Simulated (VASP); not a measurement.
Here is a VASP 6.6.1 calculation.

The input INCAR:

```
PREC = Accurate
ENCUT = 500
EDIFF = 1E-6
ISMEAR = -1
SIGMA = 0.05
LREAL = False
LASPH = True
NELM = 120
ALGO = Normal
ISIF = 2
LWAVE = False
LCHARG = False
GGA = PE
NBANDS = 11
GGA_COMPAT = False
```

The input KPOINTS:

```
Automatic mesh
0
Gamma
  12 12 12
```

The input POSCAR:

```
AlAs
1.0
    0.0000000000      2.8653174750      2.8653174750
    2.8653174750      0.0000000000      2.8653174750
    2.8653174750      2.8653174750      0.0000000000
Al As
1 1
Direct
    0.0000000000      0.0000000000      0.0000000000
    0.2500000000      0.2500000000      0.2500000000
```

Potentials or basis: VASP PAW PBE potentials, release 64 (Al, As).

Launch:

```sh
$ cat potpaw_PBE.64/Al/POTCAR potpaw_PBE.64/As/POTCAR > POTCAR
$ mpirun -np 1 vasp_std > vasp.out
```

Problem. What does it give for the band gap on the k mesh?

Solution. 1.50 eV, indirect (least direct gap 1.77 eV).

Problem. Estimate the pressure.

Solution. 0.1 GPa.

A k mesh can miss the band edges.

Timing: the PBE single point behind this (2 atoms in its input) needed 41 s on one MPI rank of Intel Xeon 8259CL. The host was shared with other jobs, which can slow a run.
